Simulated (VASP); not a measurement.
# Si2Mo (I4/mmm) in VASP: notebook

Si2Mo is run at these levels: PBE; tasks: single point, relaxation of cell and atoms.

Everything below comes from runs of VASP 6.6.1. Logs are shortened: lines on timing, memory, paths and dates and some standing lists are left out, and cuts for length are marked.

**1. The cell of the first run**

Symmetry: I4/mmm, No. 139, tetragonal system. The conventional cell has a = 3.217 Å, b = 3.217 Å, c = 7.873 Å, α = 90.00°, β = 90.00°, γ = 90.00°. Within 3.4 Å of Si (site symmetry 4mm) lie 9 Si at 2.60 to 3.22 Å and 5 Mo at 2.62 to 2.64 Å. Within 3.5 Å of Mo (site symmetry 4/mmm) lie 10 Si at 2.62 to 2.64 Å and 4 Mo at 3.22 Å.

**2. Single point, PBE**

Contents of INCAR:

```
PREC = Accurate
ENCUT = 500
EDIFF = 1E-6
ISMEAR = 1
SIGMA = 0.1
LREAL = F
LASPH = T
NELM = 120
ALGO = Normal
ISIF = 2
LWAVE = F
LCHARG = F
GGA = PE
NBANDS = 18
GGA_COMPAT = F
```

Contents of KPOINTS:

```
regular mesh
0
Gamma
  17 17 17
```

Contents of POSCAR:

```
Si2Mo
1.0
   -1.6084683806      1.6084683806      3.9366710018
    1.6084683806     -1.6084683806      3.9366710018
    1.6084683806      1.6084683806     -3.9366710018
Si Mo
2 1
Direct
    0.6649262812      0.6649262812      0.0000000000
    0.3350737188      0.3350737188      0.0000000000
    0.0000000000      0.0000000000      0.0000000000
```

Potentials or basis: VASP PAW PBE potentials, release 64 (Si, Mo_sv).

Command:

```sh
$ cat potpaw_PBE.64/Si/POTCAR potpaw_PBE.64/Mo_sv/POTCAR > POTCAR
$ mpirun -np 1 vasp_std > vasp.out
```

OUTCAR:

```text
PREC = Accurate
   ENCUT = 500
   EDIFF = 1E-6
   ISMEAR = 1
   LREAL = F
   LASPH = T
   NELM = 120
   ISIF = 2
   GGA = PE

 ion  position               nearest neighbor table
   1  0.665  0.665  0.000-   2 2.60   3 2.62   3 2.62   3 2.62   3 2.62   3 2.64   2 2.64   2 2.64
                             2 2.64   2 2.64
   2  0.335  0.335  0.000-   1 2.60   3 2.62   3 2.62   3 2.62   3 2.62   3 2.64   1 2.64   1 2.64
                             1 2.64   1 2.64
   3  0.000  0.000  0.000-   1 2.62   1 2.62   1 2.62   2 2.62   1 2.62   2 2.62   2 2.62   2 2.62
                             1 2.64   2 2.64

  LATTYP: Found a body centered tetragonal cell.
 ALAT       =     3.2169367612
 C/A-ratio  =     2.4474655823

  Lattice vectors:

 A1 = (  -1.6084683806,   1.6084683806,   3.9366710018)
 A2 = (   1.6084683806,  -1.6084683806,   3.9366710018)
 A3 = (   1.6084683806,   1.6084683806,  -3.9366710018)

Analysis of symmetry for initial positions (statically):
=====================================================================
 Subroutine PRICEL returns:
 Original cell was already a primitive cell.

 Routine SETGRP: Setting up the symmetry group for a
 body centered tetragonal supercell.

 Subroutine GETGRP returns: Found 16 space group operations
 (whereof 16 operations were pure point group operations)
 out of a pool of 16 trial point group operations.

The static configuration has the point symmetry D_4h.

Analysis of symmetry for dynamics (positions and initial velocities):
=====================================================================
 Subroutine PRICEL returns:
 Original cell was already a primitive cell.

 Routine SETGRP: Setting up the symmetry group for a
 body centered tetragonal supercell.

 Subroutine GETGRP returns: Found 16 space group operations
 (whereof 16 operations were pure point group operations)
 out of a pool of 16 trial point group operations.

The dynamic configuration has the point symmetry D_4h.

 Subroutine INISYM returns: Found 16 space group operations
 (whereof 16 operations are pure point group operations),
 and found     1 'primitive' translations

----------------------------------------------------------------------------------------

                                     Primitive cell

  volume of cell :      40.7394

[... 83 lines left out ...]
   ICHARG =      2    charge: 1-file 2-atom 10-const
   ISPIN  =      1    spin polarized calculation?
   LNONCOLLINEAR =      F non collinear calculations
   LSORBIT =      F    spin-orbit coupling
   LASPH  =      T    aspherical Exc in radial PAW
   ENCUT  =  500.0 eV  36.75 Ry    6.06 a.u.   8.29  8.29  8.29*2*pi/ulx,y,z
   NELM   =    120;   NELMIN=  2; NELMDL= -5     # of ELM steps
   EDIFF  = 0.1E-05   stopping-criterion for ELM
   LREAL  =      F    real-space projection
   EDIFFG = 0.1E-04   stopping-criterion for IOM
   NSW    =      0    number of steps for IOM
   IBRION =     -1    ionic relax: 0-MD 1-quasi-New 2-CG
   NFREE  =      0    steps in history (QN), initial steepest desc. (CG)
   ISIF   =      2    stress and relaxation
   ISYM   =      2    0-nonsym 1-usesym 2-fastsym
   POTIM  = 0.5000    time-step for ionic-motion
   TEBEG  =    0.0;   TEEND  =   0.0 temperature during run
   PSTRESS=    0.0 pullay stress
   NELECT =      22.0000    total number of electrons
   NUPDOWN=      -1.0000    fix difference up-down
   EMIN   =  10.00;   EMAX   =-10.00  energy-range for DOS
   EFERMI =   0.00;   METHOD = LEGACY
   ISMEAR =     1;   SIGMA  =   0.10  broadening in eV -4-tet -1-fermi 0-gaus
   EFERMI_NEDOS =   21; number of points for ismear=-14 and -15
   IALGO  =     38    algorithm
   IMIX   =      4    mixing-type and parameters
     AMIX     =   0.40;   BMIX     =  1.00
     AMIX_MAG =   1.60;   BMIX_MAG =  1.00
  volume/ion in A,a.u.               =      13.58        91.64
  Fermi-wavevector in a.u.,A,eV,Ry     =   1.333146  2.519280 24.181334  1.777278
  Thomas-Fermi vector in A             =   2.462027
   LORBIT       =      0    0 simple, 1 ext, 2 COOP (PROOUT), +10 PAW based schemes
   GGA     = PE    functional components
   LHFCALC =     F    Hartree Fock is set to
   AEXX    =    0.0000 exact exchange contribution
   IVDW    =     0    specifies the selected vdW correction
   LEPSILON=     F    determine dielectric tensor
   LRPA    =     F    only Hartree local field effects (RPA)
 non-spin polarized calculation
 Methfessel and Paxton  Order N= 1 SIGMA  =   0.10
  energy-cutoff  :      500.00
  volume of cell :       40.74
 maximum number of plane-waves:      1051
 NGX is ok and might be reduce to    36

 number of electron      22.0000000 magnetization

 Free energy of the ion-electron system (eV)
  ---------------------------------------------------
  ext. energy  EPLUGINS =         0.00000000
  ---------------------------------------------------
  free energy    TOTEN  =       -23.26150794 eV

  energy without entropy =      -23.26126201  energy(sigma->0) =      -23.26142596

 E-fermi :  12.0626     XC(G=0): -12.3688

 val. band max:       12.0562930860   @ k =  -0.2941  -0.2941   0.2353
 cond. band min:      12.0662756497   @ k =  -0.2353  -0.2353   0.1765
 fundamental gap:      0.0099825637
 Fermi energy:        12.0625940187

 k-point     1 :       0.0000    0.0000    0.0000
  band No.  band energies     occupation
      1     -48.6654      2.00000
      2     -22.8065      2.00000
      3     -22.7398      2.00000
      4     -22.7398      2.00000
      5      -1.2502      2.00000
      6       5.7648      2.00000
[... 481 lines left out ...]
      5      -0.9773      2.00000
      6       5.9431      2.00000
[... 10 lines left out ...]
     17      17.4931      0.00000
     18      18.4251      0.00000

 [... further k-points ...]
[... 5 lines left out ...]
  --------------------------------------------------------------------------------------
  -------------------------------------------------------------------------------------
  Total        0.0424072      0.0424072      0.0331787      0.0000000      0.0000000     -0.0000000
  in kB        1.6677676      1.6677676      1.3048363      0.0000000      0.0000000     -0.0000000
  external PRESSURE =       1.5467905 kB  Pullay stress =       0.0000000 kB

 VOLUME and BASIS-vectors are now :
 -----------------------------------------------------------------------------
  energy-cutoff  :      500.00
  volume of cell :       40.74
      direct lattice vectors                 reciprocal lattice vectors
    -1.608468381  1.608468381  3.936671002     0.000000000  0.310854727  0.127010868
     1.608468381 -1.608468381  3.936671002     0.310854727  0.000000000  0.127010868
     1.608468381  1.608468381 -3.936671002     0.310854727  0.310854727  0.000000000

 POSITION                                       TOTAL-FORCE (eV/Angst)
 -----------------------------------------------------------------------------------
      0.00000      0.00000      5.23519        -0.000000     -0.000000      0.000751
      0.00000      0.00000      2.63815         0.000000      0.000000     -0.000751
      0.00000      0.00000      0.00000        -0.000000     -0.000000     -0.000000
 -----------------------------------------------------------------------------------
    total drift:                                0.000000     -0.000000      0.000000

  FREE ENERGIE OF THE ION-ELECTRON SYSTEM (eV)
  ---------------------------------------------------
  free  energy   TOTEN  =       -23.2615079409 eV

  energy  without entropy=      -23.2612620055  energy(sigma->0) =      -23.26142596
```

stdout:

```text
POSCAR found type information on POSCAR SiMo
 POSCAR found :  2 types and       3 ions
 scaLAPACK will be used
 LDA part: xc-table for (Slater+PW92), standard interpolation
 POSCAR, INCAR and KPOINTS ok, starting setup
 FFT: planning ... GRIDC
 FFT: planning ... GRID_SOFT
 FFT: planning ... GRID
 WAVECAR not read
 entering main loop
```

It took 4.4 min on 1 thread of Intel Xeon 6975P-C (Granite Rapids), shared host; peak memory 0.39 GiB.

What came out:

```
Free energy            : -23.2615 eV
Pressure               : 0.2 GPa
Band gap on the k mesh : zero (bands 11 and 12 overlap by 0.91 eV)
```

**3. Relaxation of cell and atoms, PBE**

This run uses another cell than the first one, of 13.38 Å³/atom.

Contents of INCAR:

```
PREC = Accurate
ENCUT = 500
EDIFF = 1E-7
ISMEAR = 1
SIGMA = 0.1
LREAL = F
LASPH = T
NELM = 120
ALGO = Normal
ISIF = 3
LWAVE = F
LCHARG = F
GGA = PE
IBRION = 2
NSW = 80
EDIFFG = -0.005
GGA_COMPAT = F
NELMIN = 4
```

Contents of KPOINTS:

```
Automatic mesh
0
Gamma
  17 17 17
```

Contents of POSCAR:

```
Si2Mo
1.0
   -1.6021323000      1.6021323000      3.9080960000
    1.6021323000     -1.6021323000      3.9080960000
    1.6021323000      1.6021323000     -3.9080960000
Si Mo
2 1
Direct
    0.6645706300      0.6645706300      0.0000000000
    0.3354293700      0.3354293700      0.0000000000
    0.0000000000      0.0000000000      0.0000000000
```

Potentials or basis: VASP PAW PBE potentials, release 64 (Si, Mo_sv).

Command:

```sh
$ cat potpaw_PBE.64/Si/POTCAR potpaw_PBE.64/Mo_sv/POTCAR > POTCAR
$ mpirun -np 1 vasp_std > vasp.out
```

Wall time 13 min (1 thread of Intel Xeon 6975P-C (Granite Rapids), shared host); peak memory 0.38 GiB.

It converged, with:

```yaml
Free_energy: -23.2614 eV
Relaxed_volume: 13.59 Å³/atom
Relaxed_cell: a = 4.548 Å, b = 4.548 Å, c = 4.548 Å, α = 138.56°, β = 138.56°, γ = 60.04°
Space_group_after_relaxing_to_0.1_Å: I4/mmm (No. 139)
Energy_gained_by_relaxing: 2.6 meV/atom
Ionic_steps: 8
Pressure_after_relaxing: 0.0 GPa
Band_gap_on_the_k_mesh: zero (bands 11 and 12 overlap by 0.91 eV)
```

Forces in eV/Å, atoms in the order of the input:
```
Si   0.000  0.000  0.003
Si   0.000  0.000 -0.003
Mo   0.000  0.000  0.000
```

Step by step:
```csv
step,energy change (eV),largest force (eV/Å),pressure (GPa),volume (Å³)
1,0.0000,0.0934,3.53,40.13
2,0.0116,0.0949,-5.27,41.86
3,-0.0076,0.0172,-0.06,40.78
4,-0.0076,0.0187,0.01,40.77
5,-0.0077,0.0053,0.05,40.76
6,-0.0077,0.0060,0.05,40.76
7,-0.0077,0.0008,-0.06,40.78
8,-0.0077,0.0026,-0.01,40.77
```

Final structure:
```
Si Mo
1.0
    -1.60889    1.60889    3.93749
     1.60889   -1.60889    3.93749
     1.60889    1.60889   -3.93749
Si Mo
2 1
Direct
  0.66490 0.66490 0.00000
  0.33510 0.33510 0.00000
  0.00000 0.00000 0.00000
```

Levels at points of the mesh, in eV from the Fermi level:
```csv
k point,band 7,band 8,band 9,band 10,band 11,band 12,band 13,band 14,band 15
"(0.00, 0.00, 0.00)",-3.41,-2.98,-2.57,-2.57,0.37,3.08,3.26,3.48,3.48
```
